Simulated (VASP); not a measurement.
# SiO2 in VASP: further runs

SiO2 is run at these levels: PBE; tasks: single point.

Program: VASP 6.6.1. These are calculated values, not measurements. Logs are shortened: lines on timing, memory, paths and dates and some standing lists are left out, and cuts for length are marked.

### 1 The cell of the first run

The cell holds a disordered packing, 21 atoms: a = 6.651 Å, b = 7.206 Å, c = 6.939 Å, α = 92.65°, β = 91.55°, γ = 95.07°.

### 2 Single point, PBE

The input, INCAR:

```
SYSTEM = SiO2
PREC = Accurate
ENCUT = 520
EDIFF = 1E-6
ISMEAR = -1
SIGMA = 0.1379
LREAL = Auto
LASPH = .True.
NELM = 120
ALGO = Normal
ISIF = 2
LWAVE = .False.
LCHARG = .False.
GGA = PE
NBANDS = 72
ISYM = -1
GGA_COMPAT = .False.
```

The input, KPOINTS:

```
explicit points
1
Reciprocal
  0.25000000   0.25000000   0.25000000 1
```

The input, POSCAR:

```
SiO2
1.0
    6.6428910000     -0.3072380000     -0.0953950000
   -0.3072380000      7.1979710000     -0.1658230000
   -0.0953950000     -0.1658230000      6.9363230000
Si O
7 14
Direct
    0.6752953867      0.2407830522      0.3421661839
    0.3185544867      0.3780091465      1.0423393080
    0.7269964703      0.6487977362      0.4327165006
    0.1055794511      0.0531583974      0.7107553435
    0.6322937233      0.9651390105      0.7179821219
    0.0742904272      0.1083840523      0.2633315236
    0.2768020791      0.8081078665      0.9672896440
    0.1460122277      0.8294733023      0.7646060583
    0.2300817220      0.2477057364      0.8448156111
    0.7645158034      0.7132677286      0.2208627222
    0.2981027880      0.5967687064      1.0178343039
    0.1734839993      0.9389715085      0.1224547327
    0.5706974887      0.1355153084      0.5394806790
    0.8657551113      1.0696838295      0.7484806994
    0.1412869952      0.0787480428      0.4872447995
    0.5172047613      0.3166240130      0.1610663592
    0.1872353674      0.3213537410      0.2443634991
    0.6266038011      0.7471167044      0.6206730861
    0.8372707694      0.1288468084      0.2477050462
    0.5022036670      0.9420517814      0.9131203335
    0.7913265147      0.4442718055      0.4458368038
```

Potentials or basis: VASP PAW PBE potentials, release 64 (Si, O).

On the command line:

```bash
$ cat potpaw_PBE.64/Si/POTCAR potpaw_PBE.64/O/POTCAR > POTCAR
$ mpirun -np 1 vasp_std > vasp.out
```

OUTCAR:

```text
SYSTEM = SiO2
   PREC = Accurate
   ENCUT = 520
   EDIFF = 1E-6
   ISMEAR = -1
   LREAL = Auto
   LASPH = .True.
   NELM = 120
   ISIF = 2
   GGA = PE
   ISYM = -1

 ion  position               nearest neighbor table
   1  0.675  0.241  0.342-  19 1.54  21 1.71  13 1.73  16 1.75   6 2.95   3 2.97
   2  0.319  0.378  0.042-  11 1.61  16 1.64   9 1.69  17 1.72   6 2.94
   3  0.727  0.649  0.433-  21 1.58  10 1.58  18 1.64   1 2.97   5 3.07
   4  0.106  0.053  0.711-  15 1.59  14 1.64   8 1.71   9 1.77   7 2.85
   5  0.632  0.965  0.718-  20 1.63  14 1.67  18 1.68  13 1.85   3 3.07   7 3.13
   6  0.074  0.108  0.263-  19 1.60  15 1.63  17 1.66  12 1.72   2 2.94   1 2.95
   7  0.277  0.808  0.967-  11 1.60  12 1.61   8 1.65  20 1.77   4 2.85   5 3.13
   8  0.146  0.829  0.765-   7 1.65   4 1.71
   9  0.230  0.248  0.845-   2 1.69   4 1.77
  10  0.765  0.713  0.221-   3 1.58
  11  0.298  0.597  0.018-   7 1.60   2 1.61
  12  0.173  0.939  0.122-   7 1.61   6 1.72
  13  0.571  0.136  0.539-   1 1.73   5 1.85
  14  0.866  0.070  0.748-   4 1.64   5 1.67
  15  0.141  0.079  0.487-   4 1.59   6 1.63
  16  0.517  0.317  0.161-   2 1.64   1 1.75
  17  0.187  0.321  0.244-   6 1.66   2 1.72
  18  0.627  0.747  0.621-   3 1.64   5 1.68
  19  0.837  0.129  0.248-   1 1.54   6 1.60
  20  0.502  0.942  0.913-   5 1.63   7 1.77
  21  0.791  0.444  0.446-   3 1.58   1 1.71

IMPORTANT INFORMATION: All symmetrisations will be switched off!
NOSYMM: (Re-)initialisation of all symmetry stuff for point group C_1.

----------------------------------------------------------------------------------------

                                     Primitive cell

  volume of cell :     330.7500

  direct lattice vectors                    reciprocal lattice vectors
     6.642891000 -0.307238000 -0.095395000     0.150869108  0.006491068  0.002230076
    -0.307238000  7.197971000 -0.165823000     0.006491068  0.139283871  0.003419057
    -0.095395000 -0.165823000  6.936323000     0.002230076  0.003419057  0.144281011

  length of vectors
     6.650676374  7.206433166  6.938960602     0.151025147  0.139476953  0.144338745

  position of ions in fractional coordinates (direct lattice)
     0.675295387  0.240783052  0.342166184
     0.318554487  0.378009146  0.042339308
     0.726996470  0.648797736  0.432716501
     0.105579451  0.053158397  0.710755343
     0.632293723  0.965139011  0.717982122
     0.074290427  0.108384052  0.263331524
[... 13 lines left out ...]
     0.502203667  0.942051781  0.913120333
     0.791326515  0.444271806  0.445836804

  ion indices of the primitive-cell ions
   primitive index   ion index
[... 57 lines left out ...]
   ISIF   =      2    stress and relaxation
   ISYM   =     -1    0-nonsym 1-usesym 2-fastsym
   POTIM  = 0.5000    time-step for ionic-motion
   TEBEG  =    0.0;   TEEND  =   0.0 temperature during run
   PSTRESS=    0.0 pullay stress
   NELECT =     112.0000    total number of electrons
   NUPDOWN=      -1.0000    fix difference up-down
   EMIN   =  10.00;   EMAX   =-10.00  energy-range for DOS
   EFERMI =   0.00;   METHOD = LEGACY
   ISMEAR =    -1;   SIGMA  =   0.14  broadening in eV -4-tet -1-fermi 0-gaus
   EFERMI_NEDOS =   21; number of points for ismear=-14 and -15
   IALGO  =     38    algorithm
   IMIX   =      4    mixing-type and parameters
     AMIX     =   0.40;   BMIX     =  1.00
     AMIX_MAG =   1.60;   BMIX_MAG =  1.00
  volume/ion in A,a.u.               =      15.75       106.29
  Fermi-wavevector in a.u.,A,eV,Ry     =   1.141075  2.156319 17.715498  1.302052
  Thomas-Fermi vector in A             =   2.277776
   LORBIT       =      0    0 simple, 1 ext, 2 COOP (PROOUT), +10 PAW based schemes
   GGA     = PE    functional components
   LHFCALC =     F    Hartree Fock is set to
   AEXX    =    0.0000 exact exchange contribution
   IVDW    =     0    specifies the selected vdW correction
   LEPSILON=     F    determine dielectric tensor
   LRPA    =     F    only Hartree local field effects (RPA)
 non-spin polarized calculation
  energy-cutoff  :      520.00
  volume of cell :      330.75
 maximum number of plane-waves:      8893
 NGX is ok and might be reduce to    50

 number of electron     112.0000008 magnetization

 Free energy of the ion-electron system (eV)
  ---------------------------------------------------
  ext. energy  EPLUGINS =         0.00000000
  ---------------------------------------------------
  free energy    TOTEN  =      -157.87143270 eV

  energy without entropy =     -157.87141433  energy(sigma->0) =     -157.87142351

 E-fermi :   2.6186     XC(G=0):  -8.0771

 val. band max:        0.8303012066   @ k =   0.2500   0.2500   0.2500
 cond. band min:       4.4054155386   @ k =   0.2500   0.2500   0.2500
 fundamental gap:      3.5751143320
 Fermi energy:         2.6186091027

 k-point     1 :       0.2500    0.2500    0.2500
  band No.  band energies     occupation
      1     -19.7602      2.00000
      2     -19.5054      2.00000
      3     -19.3421      2.00000
      4     -18.9900      2.00000
      5     -18.6460      2.00000
      6     -18.4136      2.00000
[... 60 lines left out ...]
     67       8.4596      0.00000
     68       8.5990      0.00000
 [bands above 68 left out]

------------------------ aborting loop because EDIFF is reached ----------------------------------------

  FORCE on cell =-STRESS in cart. coord.  units (eV):
  Direction    XX          YY          ZZ          XY          YZ          ZX
  --------------------------------------------------------------------------------------
  -------------------------------------------------------------------------------------
  Total        0.2456640    -17.6001402    -21.1476922     -5.3359817      0.9471301     -2.4565844
  in kB        1.1900146    -85.2563790   -102.4409830    -25.8478895      4.5879682    -11.8998761
  external PRESSURE =     -62.1691158 kB  Pullay stress =       0.0000000 kB

 VOLUME and BASIS-vectors are now :
 -----------------------------------------------------------------------------
  energy-cutoff  :      520.00
  volume of cell :      330.75
      direct lattice vectors                 reciprocal lattice vectors
     6.642891000 -0.307238000 -0.095395000     0.150869108  0.006491068  0.002230076
    -0.307238000  7.197971000 -0.165823000     0.006491068  0.139283871  0.003419057
    -0.095395000 -0.165823000  6.936323000     0.002230076  0.003419057  0.144281011

 POSITION                                       TOTAL-FORCE (eV/Angst)
 -----------------------------------------------------------------------------------
      4.37930      1.46893      2.26903        -3.640185      2.630433      1.916048
      1.99595      2.61601      0.20061        -1.213153     -2.688406      2.098570
      4.58874      4.37491      2.82452         0.201925      1.286915     -2.802164
      0.61722      0.23234      4.91114        -0.161228      0.913755      1.544065
      3.83524      6.63372      4.75980         0.920810      2.237317     -1.901195
      0.43508      0.71365      1.80149         2.697539      0.067002      0.126314
[... 13 lines left out ...]
      2.95954      6.47515      6.12958        -0.659244     -0.812436     -0.373931
      5.07767      2.88080      2.94331        -0.707617     -2.441892      0.879823
 -----------------------------------------------------------------------------------
    total drift:                                0.001512      0.008535     -0.004389

  FREE ENERGIE OF THE ION-ELECTRON SYSTEM (eV)
  ---------------------------------------------------
  free  energy   TOTEN  =      -157.8714326974 eV

  energy  without entropy=     -157.8714143324  energy(sigma->0) =     -157.87142351
```

OSZICAR:

```text
N       E                     dE             d eps       ncg     rms          rms(c)
DAV:   1     0.764923631162E+03    0.76492E+03   -0.56139E+04   144   0.140E+03
DAV:   2    -0.109264454946E+03   -0.87419E+03   -0.84156E+03   176   0.323E+02
DAV:   3    -0.179821577009E+03   -0.70557E+02   -0.70124E+02   168   0.994E+01
DAV:   4    -0.181086974605E+03   -0.12654E+01   -0.12600E+01   176   0.143E+01
DAV:   5    -0.181120197541E+03   -0.33223E-01   -0.33182E-01   168   0.218E+00    0.359E+01
DAV:   6    -0.158103073627E+03    0.23017E+02   -0.99163E+01   168   0.353E+01    0.169E+01
DAV:   7    -0.157954154592E+03    0.14892E+00   -0.31689E+00   160   0.702E+00    0.649E+00
DAV:   8    -0.157861014497E+03    0.93140E-01   -0.22591E-01   176   0.253E+00    0.278E+00
DAV:   9    -0.157866025222E+03   -0.50107E-02   -0.96204E-02   176   0.159E+00    0.501E-01
DAV:  10    -0.157869997046E+03   -0.39718E-02   -0.10661E-02   176   0.483E-01    0.298E-01
DAV:  11    -0.157871286020E+03   -0.12890E-02   -0.22694E-03   160   0.242E-01    0.124E-01
DAV:  12    -0.157871468784E+03   -0.18276E-03   -0.38775E-04   176   0.108E-01    0.357E-02
DAV:  13    -0.157871449103E+03    0.19682E-04   -0.16360E-04   168   0.677E-02    0.267E-02
DAV:  14    -0.157871440122E+03    0.89811E-05   -0.25334E-05   184   0.276E-02    0.154E-02
DAV:  15    -0.157871433389E+03    0.67322E-05   -0.14564E-05   160   0.181E-02    0.672E-03
DAV:  16    -0.157871432697E+03    0.69204E-06   -0.12864E-06   120   0.773E-03
   1 F= -.15787143E+03 E0= -.15787142E+03  d E =-.183650E-04
```

It took 1.8 min on 1 thread of Intel Xeon 8259CL, shared host; peak memory 0.31 GiB.

What came out:

```yaml
Free_energy: -157.8714 eV
Pressure: -6.2 GPa
Largest_force: 4.883 eV/Å
```

Forces in eV/Å, atoms in the order of the input:
```
Si  -3.640  2.630  1.916
Si  -1.213 -2.688  2.099
Si   0.202  1.287 -2.802
Si  -0.161  0.914  1.544
Si   0.921  2.237 -1.901
Si   2.698  0.067  0.126
Si   1.146  2.069 -1.254
O    0.147  1.338 -0.316
O   -0.090 -0.879 -0.017
O   -0.609  0.731  1.897
O    0.452  0.235 -0.350
O   -1.087  1.403  1.922
O    0.352 -1.396 -0.335
O   -0.659 -0.945  0.857
O   -0.033 -0.766 -0.172
O    3.074 -0.766  0.524
O   -1.588 -0.575 -2.208
O    0.556  0.193 -0.532
O    0.899 -1.836 -1.504
O   -0.659 -0.812 -0.374
O   -0.708 -2.442  0.880
```

Stress tensor (GPa, compression positive):
```
  0.12  -2.58  -1.19
 -2.58  -8.53   0.46
 -1.19   0.46 -10.24
```

Caveat: the atoms stand as in a frame of molecular dynamics.

### 3 Single point, PBE

The input, INCAR:

```
SYSTEM = SiO2
  ALGO = Normal
  EDIFF = 1E-6
  ENCUT = 520
  GGA = PE
  GGA_COMPAT = .FALSE.
  ISIF = 2
  ISMEAR = -1
  ISYM = -1
  LASPH = .TRUE.
  LCHARG = .FALSE.
  LREAL = Auto
  LWAVE = .FALSE.
  NBANDS = 72
  NELM = 120
  PREC = Accurate
  SIGMA = 0.1379
```

KPOINTS is that of step 2.

The input, POSCAR:

```
SiO2
1.0
    6.6428910000     -0.3072380000     -0.0953950000
   -0.3072380000      7.1979710000     -0.1658230000
   -0.0953950000     -0.1658230000      6.9363230000
Si O
7 14
Direct
    0.6599346323      0.2412031639      0.3149646429
    0.3224684768      0.3976166839      1.0247600741
    0.7790941887      0.6496660519      0.3696595824
    0.1445377686      0.0955285188      0.6936071181
    0.6849003299      0.9836387452      0.6799102341
    0.0641856647      0.1353128497      0.2352128028
    0.3264641331      0.8681723908      0.9366644253
    0.1838585800      0.8947240560      0.7473900821
    0.2858042911      0.2741729817      0.8179820182
    0.8694146092      0.7313353394      0.1933589348
    0.3530469511      0.6468808233      1.0088164338
    0.2070267253      0.9705327133      0.1128302359
    0.6134519121      0.0765464344      0.4789581461
    0.8943063682      1.0891729172      0.7919116911
    0.1345371171      0.1204168827      0.4645816028
    0.4651111279      0.3053136973      0.1821118061
    0.1361243793      0.3285290820      0.1494920671
    0.6903084178      0.7665026066      0.5532559157
    0.8188997535      0.1263606511      0.2064260047
    0.5400333589      0.9763340960      0.8910509403
    0.7377170190      0.4494477305      0.4042384252
```

Potentials or basis: VASP PAW PBE potentials, release 64 (Si, O).

On the command line:

```bash
$ cat potpaw_PBE.64/Si/POTCAR potpaw_PBE.64/O/POTCAR > POTCAR
$ mpirun -np 1 vasp_std > vasp.out
```

Wall time 2.3 min (1 thread of Intel Xeon 8259CL, shared host); peak memory 0.31 GiB.

The run converged. Its results:

```
Free energy   : -156.9501 eV
Pressure      : -2.4 GPa
Largest force : 6.749 eV/Å
```

Forces on the atoms (eV/Å):
```
Si  -2.191 -0.535  0.293
Si   0.078  2.257 -0.552
Si  -0.428  6.377  1.185
Si  -3.298  3.618  1.153
Si   0.481 -1.030  0.789
Si   1.681 -3.358 -1.100
Si  -1.214 -1.964  3.078
O    1.176 -2.900 -0.549
O   -0.381 -0.395 -1.186
O    0.809  0.719 -1.447
O   -0.227 -2.178 -0.698
O   -0.872  1.368  0.912
O   -1.133  2.445  0.749
O    0.833 -0.111 -2.537
O   -0.216  0.391 -0.473
O    3.745 -0.641  0.341
O   -2.733  1.919  0.223
O    0.535  0.777  1.604
O    1.510 -0.112 -0.852
O    2.127 -0.187 -2.872
O   -0.283 -6.459  1.938
```

Stress tensor (GPa, compression positive):
```
 1.83  1.80 -0.17
 1.80 -3.04 -3.56
-0.17 -3.56 -5.95
```

Levels at points of the mesh, in eV from the Fermi level:
| k point | band 52 | band 53 | band 54 | band 55 | band 56 | band 57 | band 58 | band 59 | band 60 | band 61 |
| --- | --- | --- | --- | --- | --- | --- | --- | --- | --- | --- |
| (0.25, 0.25, 0.25) | -3.12 | -3.00 | -2.93 | -2.54 | -2.15 | 2.14 | 2.70 | 3.53 | 3.92 | 4.25 |

Caveat: the atoms stand as in a frame of molecular dynamics.
